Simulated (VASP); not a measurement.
# SiO2 in VASP: notebook

The runs below take SiO2 through single point, with LDA.

All numbers are computed with VASP 6.6.1; they aren't measurements. Logs are shortened: lines on timing, memory, paths and dates and some standing lists are left out, and cuts for length are marked.

## (1) The cell of the first run

The structure is orthorhombic, space group C222_1 (No. 20). Conventional cell: a = 5.090 Å, b = 8.654 Å, c = 8.507 Å, α = 90.00°, β = 90.00°, γ = 90.00°. Si (site symmetry 1) has 4 O at 1.59 to 1.63 Å within 2.1 Å. Within 2.1 Å of O (site symmetry 1) lie 2 Si at 1.61 to 1.63 Å. O (site symmetry 2) has 2 Si at 1.60 Å within 2.1 Å. Within 2.1 Å of O (site symmetry 2) lie 2 Si at 1.59 Å.

## (2) Single point, LDA (uniaxial strain along a: +1.5 %)

Input file INCAR:

```
  PREC = Accurate
  ENCUT = 520
  EDIFF = 1E-7
  ISMEAR = 0
  SIGMA = 0.02
  LREAL = False
  LASPH = True
  NELM = 60
  ALGO = Normal
  ISIF = 2
  LWAVE = False
  LCHARG = False
  NBANDS = 44
```

Input file KPOINTS:

```
regular mesh
0
Gamma
  6 6 4
```

Input file POSCAR:

```
SiO2
1.0
    5.0902295540      0.0000000000      0.0000000000
   -2.5451147770      4.3268345807      0.0000000000
    0.0000000000      0.0000000000      8.5074176334
Si O
4 8
Direct
    0.6666666667      0.3333333333      0.9370471006
    0.6666666667      0.3333333333      0.5629528994
    0.3333333333      0.6666666667      0.0629528994
    0.3333333333      0.6666666667      0.4370471006
    0.0000000000      0.4120634518      0.0000000000
    0.4120634518      0.4120634518      0.5000000000
    0.5879365482      0.0000000000      0.5000000000
    0.5879365482      0.5879365482      0.0000000000
    0.0000000000      0.5879365482      0.5000000000
    0.6666666667      0.3333333333      0.7500000000
    0.3333333333      0.6666666667      0.2500000000
    0.4120634518      0.0000000000      0.0000000000
```

Potentials or basis: VASP PAW LDA potentials, release 64 (Si, O).

On the command line:

```
> cat potpaw_LDA.64/Si/POTCAR potpaw_LDA.64/O/POTCAR > POTCAR
> mpirun -np 1 vasp_std > vasp.out
```

OUTCAR:

```text
PREC = Accurate
   ENCUT = 520
   EDIFF = 1E-7
   ISMEAR = 0
   LREAL = False
   LASPH = True
   NELM = 60
   ISIF = 2

 ion  position               nearest neighbor table
   1  0.667  0.333  0.937-  10 1.59  12 1.60   8 1.61   5 1.63   3 3.08   3 3.12   3 3.12
   2  0.667  0.333  0.563-  10 1.59   7 1.60   9 1.61   6 1.63   4 3.08   4 3.12   4 3.12
   3  0.333  0.667  0.063-  11 1.59  12 1.60   5 1.61   8 1.63   1 3.08   1 3.12   1 3.12
   4  0.333  0.667  0.437-  11 1.59   7 1.60   6 1.61   9 1.63   2 3.08   2 3.12   2 3.12
   5  0.000  0.412  0.000-   3 1.61   1 1.63
   6  0.412  0.412  0.500-   4 1.61   2 1.63
   7  0.588  0.000  0.500-   2 1.60   4 1.60
   8  0.588  0.588  0.000-   1 1.61   3 1.63
   9  0.000  0.588  0.500-   2 1.61   4 1.63
  10  0.667  0.333  0.750-   1 1.59   2 1.59
  11  0.333  0.667  0.250-   3 1.59   4 1.59
  12  0.412  0.000  0.000-   3 1.60   1 1.60

  Warning from LATTYP: Monoclinic adjustment (A1->A3, A2->A1, A3->A2)!
  LATTYP: Found a base centered orthorhombic cell.
 ALAT       =     5.0902295540
 B/A-ratio  =     1.7000547951
 C/A-ratio  =     1.6713229812

  Lattice vectors:

 A1 = (   2.5451147770,  -4.3268345807,   0.0000000000)
 A2 = (   2.5451147770,   4.3268345807,   0.0000000000)
 A3 = (   0.0000000000,   0.0000000000,   8.5074176334)

Analysis of symmetry for initial positions (statically):
=====================================================================
 Subroutine PRICEL returns:
 Original cell was already a primitive cell.

 Routine SETGRP: Setting up the symmetry group for a
 base centered orthorhombic supercell.

 Subroutine GETGRP returns: Found  4 space group operations
 (whereof  2 operations were pure point group operations)
 out of a pool of  8 trial point group operations.

The static configuration has the point symmetry C_2 .
 The point group associated with its full space group is D_2 .

Analysis of symmetry for dynamics (positions and initial velocities):
=====================================================================
 Subroutine PRICEL returns:
 Original cell was already a primitive cell.

 Routine SETGRP: Setting up the symmetry group for a
 base centered orthorhombic supercell.

 Subroutine GETGRP returns: Found  4 space group operations
 (whereof  2 operations were pure point group operations)
[... 132 lines left out ...]
   TEBEG  =    0.0;   TEEND  =   0.0 temperature during run
   PSTRESS=    0.0 pullay stress
   NELECT =      64.0000    total number of electrons
   NUPDOWN=      -1.0000    fix difference up-down
   EMIN   =  10.00;   EMAX   =-10.00  energy-range for DOS
   EFERMI =   0.00;   METHOD = LEGACY
   ISMEAR =     0;   SIGMA  =   0.02  broadening in eV -4-tet -1-fermi 0-gaus
   EFERMI_NEDOS =   21; number of points for ismear=-14 and -15
   IALGO  =     38    algorithm
   IMIX   =      4    mixing-type and parameters
     AMIX     =   0.40;   BMIX     =  1.00
     AMIX_MAG =   1.60;   BMIX_MAG =  1.00
  volume/ion in A,a.u.               =      15.61       105.37
  Fermi-wavevector in a.u.,A,eV,Ry     =   1.144370  2.162545 17.817945  1.309582
  Thomas-Fermi vector in A             =   2.281062
   LORBIT       =      0    0 simple, 1 ext, 2 COOP (PROOUT), +10 PAW based schemes
   GGA     = CA    functional components
   LHFCALC =     F    Hartree Fock is set to
   AEXX    =    0.0000 exact exchange contribution
   IVDW    =     0    specifies the selected vdW correction
   LEPSILON=     F    determine dielectric tensor
   LRPA    =     F    only Hartree local field effects (RPA)
 non-spin polarized calculation
 Gauss-broadening in eV      SIGMA  =   0.02
  energy-cutoff  :      520.00
  volume of cell :      187.37
 maximum number of plane-waves:      5079
 NGX is ok and might be reduce to    40
   NGX = 19   NGY = 19   NGZ = 31

 number of electron      64.0000000 magnetization

 Free energy of the ion-electron system (eV)
  ---------------------------------------------------
  ext. energy  EPLUGINS =         0.00000000
  ---------------------------------------------------
  free energy    TOTEN  =      -103.66931937 eV

  energy without entropy =     -103.66931937  energy(sigma->0) =     -103.66931937

 E-fermi :  -0.5391     XC(G=0):  -8.4569

 val. band max:       -0.6580146759   @ k =   0.0000   0.0000   0.2500
 cond. band min:       4.7214199364   @ k =   0.0000   0.0000   0.0000
 fundamental gap:      5.3794346123
 Fermi energy:        -0.5391084732

 k-point     1 :       0.0000    0.0000    0.0000
  band No.  band energies     occupation
      1     -19.9067      2.00000
      2     -19.4529      2.00000
      3     -18.5421      2.00000
      4     -17.8413      2.00000
      5     -17.7463      2.00000
      6     -17.7323      2.00000
[... 1117 lines left out ...]
     43       9.9072      0.00000
     44      10.2308      0.00000

 [... further k-points ...]

------------------------ aborting loop because EDIFF is reached ----------------------------------------

  FORCE on cell =-STRESS in cart. coord.  units (eV):
  Direction    XX          YY          ZZ          XY          YZ          ZX
  --------------------------------------------------------------------------------------
  -------------------------------------------------------------------------------------
  Total       -4.5368345      0.6835495      1.5936927      0.0000000      0.0000000      0.0000000
  in kB      -38.7934233      5.8448736     13.6272981      0.0000000      0.0000000      0.0000000
  external PRESSURE =      -6.4404172 kB  Pullay stress =       0.0000000 kB

 VOLUME and BASIS-vectors are now :
 -----------------------------------------------------------------------------
  energy-cutoff  :      520.00
  volume of cell :      187.37
      direct lattice vectors                 reciprocal lattice vectors
     5.090229554  0.000000000  0.000000000     0.196454794  0.115557919  0.000000000
    -2.545114777  4.326834581  0.000000000     0.000000000  0.231115838  0.000000000
     0.000000000  0.000000000  8.507417633     0.000000000  0.000000000  0.117544482

 POSITION                                       TOTAL-FORCE (eV/Angst)
 -----------------------------------------------------------------------------------
      2.54511      1.44228      7.97185         0.328458      0.412917      0.373143
      2.54511      1.44228      4.78928        -0.328458      0.412917     -0.373143
     -0.00000      2.88456      0.53557         0.328458     -0.412917     -0.373143
     -0.00000      2.88456      3.71814        -0.328458     -0.412917      0.373143
     -1.04875      1.78293      0.00000        -0.369835     -0.027317     -0.119496
      1.04875      1.78293      4.25371         0.369835     -0.027317      0.119496
      2.99273      0.00000      4.25371        -0.022992      0.000000      0.000000
      1.49637      2.54390      0.00000        -0.369835      0.027317      0.119496
     -1.49637      2.54390      4.25371         0.369835      0.027317     -0.119496
      2.54511      1.44228      6.38056        -0.000000      0.011182      0.000000
     -0.00000      2.88456      2.12685        -0.000000     -0.011182     -0.000000
      2.09750      0.00000      0.00000         0.022992      0.000000      0.000000
 -----------------------------------------------------------------------------------
    total drift:                               -0.000000      0.000000     -0.000001

  FREE ENERGIE OF THE ION-ELECTRON SYSTEM (eV)
  ---------------------------------------------------
  free  energy   TOTEN  =      -103.6693193737 eV

  energy  without entropy=     -103.6693193737  energy(sigma->0) =     -103.66931937
```

OSZICAR:

```text
N       E                     dE             d eps       ncg     rms          rms(c)
DAV:   1     0.411237561946E+03    0.41124E+03   -0.32358E+04  3440   0.131E+03
DAV:   2    -0.826451846457E+02   -0.49388E+03   -0.47782E+03  4404   0.309E+02
DAV:   3    -0.117116466007E+03   -0.34471E+02   -0.34297E+02  4208   0.875E+01
DAV:   4    -0.117598791883E+03   -0.48233E+00   -0.48143E+00  4320   0.114E+01
DAV:   5    -0.117607931624E+03   -0.91397E-02   -0.91329E-02  4176   0.153E+00    0.304E+01
DAV:   6    -0.104061139290E+03    0.13547E+02   -0.53223E+01  3932   0.329E+01    0.150E+01
DAV:   7    -0.103816597511E+03    0.24454E+00   -0.14729E+00  4016   0.503E+00    0.516E+00
DAV:   8    -0.103689692337E+03    0.12691E+00   -0.76387E-02  4228   0.160E+00    0.204E+00
DAV:   9    -0.103666515109E+03    0.23177E-01   -0.35241E-02  4296   0.110E+00    0.323E-01
DAV:  10    -0.103668812378E+03   -0.22973E-02   -0.35191E-03  3788   0.285E-01    0.124E-01
DAV:  11    -0.103669263410E+03   -0.45103E-03   -0.82205E-04  4040   0.153E-01    0.183E-02
DAV:  12    -0.103669298821E+03   -0.35411E-04   -0.33993E-05  4112   0.342E-02    0.172E-02
DAV:  13    -0.103669317153E+03   -0.18332E-04   -0.84580E-06  3776   0.142E-02    0.107E-02
DAV:  14    -0.103669319331E+03   -0.21781E-05   -0.27799E-06  4048   0.833E-03    0.246E-03
DAV:  15    -0.103669319374E+03   -0.42541E-07   -0.49151E-07  3984   0.384E-03
   1 F= -.10366932E+03 E0= -.10366932E+03  d E =-.698619E-19
```

It took 6.3 min on 1 thread of AMD EPYC 7R43 (Zen 3), shared host; peak memory 0.35 GiB.

Results:

| Quantity | Value |
| --- | --- |
| Free energy | -103.6693 eV |
| Pressure | -0.6 GPa |
| Largest force | 0.646 eV/Å |
| Band gap on the k mesh | 5.38 eV (least direct gap 5.43 eV) |

Forces on the atoms (eV/Å):
```
Si   0.328  0.413  0.373
Si  -0.328  0.413 -0.373
Si   0.328 -0.413 -0.373
Si  -0.328 -0.413  0.373
O   -0.370 -0.027 -0.119
O    0.370 -0.027  0.119
O   -0.023  0.000  0.000
O   -0.370  0.027  0.119
O    0.370  0.027 -0.119
O    0.000  0.011  0.000
O    0.000 -0.011  0.000
O    0.023  0.000  0.000
```

Stress tensor (GPa, compression positive):
```
-3.88  0.00  0.00
 0.00  0.58  0.00
 0.00  0.00  1.36
```

Caveat: the cell differs from its parent crystal (uniaxial strain along a: +1.5 %). A k mesh can miss the band edges.

[end of part 1 of 2]
